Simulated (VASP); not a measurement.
# MoSeS (l.a) in VASP: single point with LDA

Aim: the single point of MoSeS (l.a) with LDA.

Program: VASP 6.6.1. These are calculated values, not measurements. Logs are shortened: lines on timing, memory, paths and dates and some standing lists are left out, and cuts for length are marked.

## Step 1: The cell of the first run

The cell holds a slab with vacuum, 12 atoms: a = 6.304 Å, b = 6.304 Å, c = 24.100 Å, α = 90.00°, β = 90.00°, γ = 120.00°.

## Step 2: Single point, LDA

Contents of INCAR:

```
ALGO = Normal
DIPOL = 0.5 0.5 0.372
EDIFF = 1E-6
ENCUT = 400
GGA_COMPAT = False
IDIPOL = 3
ISIF = 2
ISMEAR = 0
LASPH = True
LCHARG = False
LDIPOL = True
LREAL = False
LWAVE = False
NBANDS = 64
NELM = 120
NELMDL = -8
PREC = Accurate
SIGMA = 0.04
```

Contents of KPOINTS:

```
k-points
0
Gamma
  6 6 1
```

Contents of POSCAR:

```
MoSeS
1.0
    6.3041208836      0.0000000000      0.0000000000
   -3.1520604418      5.4595288337      0.0000000000
    0.0000000000      0.0000000000     24.1000000000
S Mo Se
4 4 4
Direct
    0.3333333333      0.1666666667      0.3065743903
    0.3333172420      0.6660753136      0.3065455245
    0.8327243965      0.1655066153      0.3065743896
    0.8338841158      0.6660523673      0.3065742925
    0.1660414404      0.3329033861      0.3700184724
    0.1674150788      0.8333468159      0.3700176469
    0.6666463070      0.3327391993      0.3700470599
    0.6664905755      0.8319792280      0.3700182159
    0.3331015762      0.1670814674      0.4406360281
    0.3333194340      0.6660779848      0.4408498093
    0.8323076958      0.1648595438      0.4406389068
    0.8345322030      0.6662834223      0.4406343745
```

Potentials or basis: VASP PAW LDA potentials, release 64 (S, Mo_sv, Se).

Started as:

```console
$ cat potpaw_LDA.64/S/POTCAR potpaw_LDA.64/Mo_sv/POTCAR potpaw_LDA.64/Se/POTCAR > POTCAR
$ mpirun -np 1 vasp_std > vasp.out
```

OUTCAR:

```text
EDIFF = 1E-6
   ENCUT = 400
   ISIF = 2
   ISMEAR = 0
   LASPH = True
   LREAL = False
   NELM = 120
   NELMDL = -8
   PREC = Accurate

 ion  position               nearest neighbor table
   1  0.333  0.167  0.307-   6 2.38   7 2.38   5 2.38
   2  0.333  0.666  0.307-   6 2.38   5 2.38   8 2.38
   3  0.833  0.166  0.307-   5 2.38   7 2.38   8 2.38
   4  0.834  0.666  0.307-   8 2.38   7 2.38   6 2.38
   5  0.166  0.333  0.370-   2 2.38   3 2.38   1 2.38   9 2.49  11 2.49  10 2.49   7 3.15   6 3.15
                             8 3.15   8 3.15   6 3.15   7 3.16
   6  0.167  0.833  0.370-   2 2.38   1 2.38   4 2.38  12 2.49   9 2.49  10 2.49   7 3.15   5 3.15
                             8 3.15   8 3.15   5 3.15   7 3.16
   7  0.667  0.333  0.370-   3 2.38   1 2.38   4 2.38  12 2.49   9 2.49  11 2.49   6 3.15   5 3.15
                             8 3.15   8 3.16   5 3.16   6 3.16
   8  0.666  0.832  0.370-   2 2.38   4 2.38   3 2.38  11 2.49  12 2.49  10 2.49   7 3.15   6 3.15
                             5 3.15   5 3.15   6 3.15   7 3.16
   9  0.333  0.167  0.441-   5 2.49   7 2.49   6 2.49
  10  0.333  0.666  0.441-   8 2.49   5 2.49   6 2.49
  11  0.832  0.165  0.441-   8 2.49   7 2.49   5 2.49
  12  0.835  0.666  0.441-   6 2.49   7 2.49   8 2.49

  LATTYP: Found a hexagonal cell.
 ALAT       =     6.3041208836
 C/A-ratio  =     3.8228962364

  Lattice vectors:

 A1 = (   6.3041208836,   0.0000000000,   0.0000000000)
 A2 = (  -3.1520604418,   5.4595288337,   0.0000000000)
 A3 = (   0.0000000000,   0.0000000000,  24.1000000000)

Analysis of symmetry for initial positions (statically):
=====================================================================
 Subroutine PRICEL returns:
 Original cell was already a primitive cell.

 Routine SETGRP: Setting up the symmetry group for a
 hexagonal supercell.

 Subroutine GETGRP returns: Found  3 space group operations
 (whereof  1 operations were pure point group operations)
 out of a pool of 24 trial point group operations.

The static configuration has the point symmetry C_1 .
 The point group associated with its full space group is C_3 .

Analysis of symmetry for dynamics (positions and initial velocities):
=====================================================================
 Subroutine PRICEL returns:
 Original cell was already a primitive cell.

 Routine SETGRP: Setting up the symmetry group for a
 hexagonal supercell.

 Subroutine GETGRP returns: Found  3 space group operations
 (whereof  1 operations were pure point group operations)
 out of a pool of 24 trial point group operations.

The dynamic configuration has the point symmetry C_1 .
 The point group associated with its full space group is C_3 .

 Subroutine INISYM returns: Found  3 space group operations
 (whereof  1 operations are pure point group operations),
 and found     1 'primitive' translations

----------------------------------------------------------------------------------------

                                     Primitive cell

  volume of cell :     829.4625

  direct lattice vectors                    reciprocal lattice vectors
     6.304120884  0.000000000  0.000000000     0.158626400  0.091582995  0.000000000
    -3.152060442  5.459528834  0.000000000     0.000000000  0.183165989  0.000000000
     0.000000000  0.000000000 24.100000000     0.000000000  0.000000000  0.041493776

  length of vectors
     6.304120884  6.304120884 24.100000000     0.183165989  0.183165989  0.041493776

  position of ions in fractional coordinates (direct lattice)
     0.333333333  0.166666667  0.306574390
     0.333317242  0.666075314  0.306545525
     0.832724396  0.165506615  0.306574390
     0.833884116  0.666052367  0.306574293
     0.166041440  0.332903386  0.370018472
     0.167415079  0.833346816  0.370017647
     0.666646307  0.332739199  0.370047060
     0.666490575  0.831979228  0.370018216
     0.333101576  0.167081467  0.440636028
     0.333319434  0.666077985  0.440849809
     0.832307696  0.164859544  0.440638907
     0.834532203  0.666283422  0.440634375

  ion indices of the primitive-cell ions
   primitive index   ion index
                 1           1
                 2           2
                 3           3
                 4           4
                 5           5
                 6           6
                 7           7
                 8           8
                 9           9
                10          10
                11          11
                12          12

----------------------------------------------------------------------------------------

 KPOINTS: k-points

Automatic generation of k-mesh.
 Grid dimensions read from file:
 generate k-points for:    6    6    1

 Generating k-lattice:

  Cartesian coordinates                     Fractional coordinates (reciprocal lattice)
     0.026437733  0.015263832  0.000000000     0.166666667 -0.000000000  0.000000000
     0.000000000  0.030527665  0.000000000     0.000000000  0.166666667  0.000000000
     0.000000000  0.000000000  0.041493776     0.000000000  0.000000000  1.000000000

  Length of vectors
     0.030527665  0.030527665  0.041493776

  Shift w.r.t. Gamma in fractional coordinates (k-lattice)
     0.000000000  0.000000000  0.000000000

 Subroutine IBZKPT returns following result:
 ===========================================

 Found      8 irreducible k-points:

 Following reciprocal coordinates:
            Coordinates               Weight
  0.000000  0.000000  0.000000      1.000000
  0.166667 -0.000000  0.000000      6.000000
  0.333333  0.000000  0.000000      6.000000
  0.500000 -0.000000  0.000000      3.000000
  0.166667  0.166667  0.000000      6.000000
  0.333333  0.166667  0.000000      6.000000
 -0.333333  0.500000  0.000000      6.000000
  0.333333  0.333333  0.000000      2.000000
   k-points           NKPTS =      8   k-points in BZ     NKDIM =      8   number of bands    NBANDS=     64
   number of dos      NEDOS =    301   number of ions     NIONS =     12
   total plane-waves  NPLWV = 282240
   dimension x,y,z NGX =    42 NGY =   42 NGZ =  160
   dimension x,y,z NGXF=    84 NGYF=   84 NGZF=  320
   ions per type =               4   4   4
   NGX,Y,Z   is equivalent  to a cutoff of  11.08, 11.08, 11.04 a.u.
   NGXF,Y,Z  is equivalent  to a cutoff of  22.15, 22.15, 22.07 a.u.
 SYSTEM =  unknown system
   PREC   = accura    normal or accurate (medium, high low for compatibility)
   ISTART =      0    job   : 0-new  1-cont  2-samecut
   ICHARG =      2    charge: 1-file 2-atom 10-const
   ISPIN  =      1    spin polarized calculation?
   LNONCOLLINEAR =      F non collinear calculations
   LSORBIT =      F    spin-orbit coupling
   LASPH  =      T    aspherical Exc in radial PAW
   ENCUT  =  400.0 eV  29.40 Ry    5.42 a.u.  10.28 10.28 39.30*2*pi/ulx,y,z
   NELM   =    120;   NELMIN=  2; NELMDL= -8     # of ELM steps
   EDIFF  = 0.1E-05   stopping-criterion for ELM
   LREAL  =      F    real-space projection
   EDIFFG = 0.1E-04   stopping-criterion for IOM
   NSW    =      0    number of steps for IOM
   IBRION =     -1    ionic relax: 0-MD 1-quasi-New 2-CG
   NFREE  =      0    steps in history (QN), initial steepest desc. (CG)
   ISIF   =      2    stress and relaxation
   ISYM   =      2    0-nonsym 1-usesym 2-fastsym
   POTIM  = 0.5000    time-step for ionic-motion
   TEBEG  =    0.0;   TEEND  =   0.0 temperature during run
   PSTRESS=    0.0 pullay stress
   NELECT =     104.0000    total number of electrons
   NUPDOWN=      -1.0000    fix difference up-down
   EMIN   =  10.00;   EMAX   =-10.00  energy-range for DOS
   EFERMI =   0.00;   METHOD = LEGACY
   ISMEAR =     0;   SIGMA  =   0.04  broadening in eV -4-tet -1-fermi 0-gaus
   EFERMI_NEDOS =   21; number of points for ismear=-14 and -15
   IALGO  =     38    algorithm
   IMIX   =      4    mixing-type and parameters
     AMIX     =   0.40;   BMIX     =  1.00
     AMIX_MAG =   1.60;   BMIX_MAG =  1.00
  volume/ion in A,a.u.               =      69.12       466.46
  Fermi-wavevector in a.u.,A,eV,Ry     =   0.819383  1.548410  9.134799  0.671389
  Thomas-Fermi vector in A             =   1.930178
   LORBIT       =      0    0 simple, 1 ext, 2 COOP (PROOUT), +10 PAW based schemes
   GGA     = CA    functional components
   LHFCALC =     F    Hartree Fock is set to
   AEXX    =    0.0000 exact exchange contribution
   IVDW    =     0    specifies the selected vdW correction
   LEPSILON=     F    determine dielectric tensor
   LRPA    =     F    only Hartree local field effects (RPA)
 non-spin polarized calculation
 Gauss-broadening in eV      SIGMA  =   0.04
  energy-cutoff  :      400.00
  volume of cell :      829.46
 maximum number of plane-waves:     15100
 NGX is ok and might be reduce to    42
   NGX = 21   NGY = 21   NGZ = 79

 dipolmoment           0.000000      0.000000      0.000027 electrons x Angstroem

 number of electron     103.9999994 magnetization

 dipolmoment           0.000000      0.000000     -0.134614 electrons x Angstroem

 Free energy of the ion-electron system (eV)
  ---------------------------------------------------
  ext. energy  EPLUGINS =         0.00000000
  ---------------------------------------------------
  free energy    TOTEN  =       -93.61119122 eV

  energy without entropy =      -93.61119122  energy(sigma->0) =      -93.61119122

 E-fermi :  -2.1775     XC(G=0):  -3.3959

 val. band max:       -2.5083030485   @ k =   0.3333   0.3333   0.0000
 cond. band min:      -0.8035209709   @ k =   0.3333   0.3333   0.0000
 fundamental gap:      1.7047820776
 Fermi energy:        -2.1774752666

 k-point     1 :       0.0000    0.0000    0.0000
  band No.  band energies     occupation
      1     -62.8524      2.00000
      2     -62.8080      2.00000
      3     -62.8079      2.00000
      4     -62.8074      2.00000
      5     -37.3858      2.00000
      6     -37.3856      2.00000
[... 56 lines left out ...]
     63       1.3481      0.00000
     64       1.3524      0.00000

 k-point     2 :       0.1667   -0.0000    0.0000
  band No.  band energies     occupation
      1     -62.8494      2.00000
      2     -62.8108      2.00000
      3     -62.8080      2.00000
      4     -62.8076      2.00000
      5     -37.3705      2.00000
      6     -37.3700      2.00000
[... 56 lines left out ...]
     63       1.2768      0.00000
     64       1.3822      0.00000

 k-point     3 :       0.3333    0.0000    0.0000
  band No.  band energies     occupation
      1     -62.8413      2.00000
      2     -62.8190      2.00000
      3     -62.8080      2.00000
      4     -62.8075      2.00000
      5     -37.3334      2.00000
      6     -37.3327      2.00000
[... 56 lines left out ...]
     63       0.8127      0.00000
     64       0.9641      0.00000

 k-point     4 :       0.5000   -0.0000    0.0000
  band No.  band energies     occupation
      1     -62.8303      2.00000
      2     -62.8300      2.00000
      3     -62.8080      2.00000
      4     -62.8075      2.00000
      5     -37.3084      2.00000
      6     -37.3079      2.00000
[... 56 lines left out ...]
     63       0.5684      0.00000
     64       0.5704      0.00000

 k-point     5 :       0.1667    0.1667    0.0000
  band No.  band energies     occupation
      1     -62.8438      2.00000
      2     -62.8135      2.00000
      3     -62.8133      2.00000
      4     -62.8052      2.00000
      5     -37.3512      2.00000
      6     -37.3213      2.00000
[... 56 lines left out ...]
     63       1.0155      0.00000
     64       1.0185      0.00000

 k-point     6 :       0.3333    0.1667    0.0000
  band No.  band energies     occupation
      1     -62.8342      2.00000
      2     -62.8231      2.00000
      3     -62.8149      2.00000
      4     -62.8037      2.00000
      5     -37.3132      2.00000
      6     -37.2825      2.00000
[... 56 lines left out ...]
     63       0.5662      0.00000
     64       0.8860      0.00000

 k-point     7 :      -0.3333    0.5000    0.0000
  band No.  band energies     occupation
      1     -62.8342      2.00000
      2     -62.8231      2.00000
      3     -62.8149      2.00000
      4     -62.8037      2.00000
      5     -37.3132      2.00000
      6     -37.2825      2.00000
[... 56 lines left out ...]
     63       0.5662      0.00000
     64       0.8861      0.00000

 k-point     8 :       0.3333    0.3333    0.0000
  band No.  band energies     occupation
      1     -62.8248      2.00000
      2     -62.8246      2.00000
      3     -62.8242      2.00000
      4     -62.8022      2.00000
      5     -37.2812      2.00000
      6     -37.2335      2.00000
[... 56 lines left out ...]
     63       0.2860      0.00000
     64       1.1097      0.00000

------------------------ aborting loop because EDIFF is reached ----------------------------------------

 vacuum level on the upper side and lower side of the slab       (xc-potential included)        -0.380         0.308

  FORCE on cell =-STRESS in cart. coord.  units (eV):
  Direction    XX          YY          ZZ          XY          YZ          ZX
  --------------------------------------------------------------------------------------
  -------------------------------------------------------------------------------------
  Total        3.4868301      3.4868301      0.0773597      0.0000002      0.0000000      0.0000000
  in kB        6.7351090      6.7351090      0.1494268      0.0000004      0.0000000      0.0000000
  external PRESSURE =       4.5398816 kB  Pullay stress =       0.0000000 kB

 VOLUME and BASIS-vectors are now :
 -----------------------------------------------------------------------------
  energy-cutoff  :      400.00
  volume of cell :      829.46
      direct lattice vectors                 reciprocal lattice vectors
     6.304120884  0.000000000  0.000000000     0.158626400  0.091582995  0.000000000
    -3.152060442  5.459528834  0.000000000     0.000000000  0.183165989  0.000000000
     0.000000000  0.000000000 24.100000000     0.000000000  0.000000000  0.041493776

 POSITION                                       TOTAL-FORCE (eV/Angst)
 -----------------------------------------------------------------------------------
      1.57603      0.90992      7.38844         0.001413     -0.002932     -0.014829
      0.00176      3.63646      7.38775        -0.000000     -0.000000     -0.014598
      4.72791      0.90359      7.38844         0.001832      0.002689     -0.014829
      3.15747      3.63633      7.38844        -0.003245      0.000242     -0.014829
     -0.00259      1.81750      8.91745         0.022355     -0.001463     -0.035327
     -1.57135      4.54968      8.91743        -0.012444     -0.018629     -0.035327
      3.15380      1.81660      8.91813        -0.000000     -0.000000     -0.053403
      1.57919      4.54221      8.91744        -0.009911      0.020091     -0.035327
      1.57326      0.91219     10.61933         0.030772     -0.026686      0.070281
      0.00177      3.63647     10.62448        -0.000000     -0.000000      0.007625
      4.72732      0.90006     10.61940         0.007725      0.039993      0.070281
      3.16083      3.63759     10.61929        -0.038497     -0.013306      0.070281
 -----------------------------------------------------------------------------------
    total drift:                                0.032453     -0.001874     -0.002620

  FREE ENERGIE OF THE ION-ELECTRON SYSTEM (eV)
  ---------------------------------------------------
  free  energy   TOTEN  =       -93.6111912223 eV

  energy  without entropy=      -93.6111912223  energy(sigma->0) =      -93.61119122

 vacuum level on the upper side and lower side of the slab         2.944         3.650
```

Run time: 25 min. Hardware: 1 thread of Intel Xeon 8259CL, shared host; peak memory 0.57 GiB.

What came out:

| Quantity | Value |
| --- | --- |
| Free energy | -93.6112 eV |
| Largest force | 0.081 eV/Å |
| Band gap on the k mesh | 1.70 eV |

Forces in eV/Å, atoms in the order of the input:
```
S    0.001 -0.003 -0.015
S    0.000  0.000 -0.015
S    0.002  0.003 -0.015
S   -0.003  0.000 -0.015
Mo   0.022 -0.001 -0.035
Mo  -0.012 -0.019 -0.035
Mo   0.000  0.000 -0.053
Mo  -0.010  0.020 -0.035
Se   0.031 -0.027  0.070
Se   0.000  0.000  0.008
Se   0.008  0.040  0.070
Se  -0.038 -0.013  0.070
```
